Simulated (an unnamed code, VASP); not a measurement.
NbSn2 in VASP and in the unnamed code

```
CELL_PARAMETERS angstrom
0.00000 3.37149 3.37149
3.37149 0.00000 3.37149
3.37149 3.37149 0.00000
ATOMIC_POSITIONS crystal
Nb 0.00000 0.00000 0.00000
Sn 0.25000 0.25000 0.25000
Sn 0.75000 0.75000 0.75000
```

Alike in both runs: functional PBE; k mesh 6 × 6 × 6; occupations gaussian, width 0.1 eV; no spin polarisation.

The unnamed code relaxed the structure, and its values are those at the end. VASP's run is a single point on that final structure, the one shown.

|  | VASP | unnamed code |
| --- | --- | --- |
| version | VASP 6.6.1 | unnamed code |
| potentials or method | VASP PAW PBE potentials, release 64 (Nb_sv, Sn_d), cutoff 520 eV | scalar-relativistic, plane waves, PAW |
| valence electrons in the cell | 41 | 41 |

```tsv
	VASP	unnamed code	unnamed code less VASP
gap on the k mesh at the Fermi level (eV)	none	none	-
pressure (GPa)	0.2	0.3	+0.09
```

A gap of «none» marks a metal or a gap that the smearing closes.

Run times:

|  | VASP | unnamed code |
| --- | --- | --- |
| wall time | not given | 8 s |
| run on | 1 core | 1 thread |
| processor | AMD EPYC 7R13 | Arm Neoverse V1 |
| launch command | `mpirun -np 1 vasp_std > vasp.out` | `dft run input.yaml --threads 1 --pin off --max-ram 2560MiB --backend cpu --events-out ev --progress --plain --runs-dir out` |

Each run was timed once on a host shared with other jobs, which can slow it. The unnamed code's time covers its whole relaxation, of 4 steps. The unnamed code was a development build. These times show the scale of the cost.
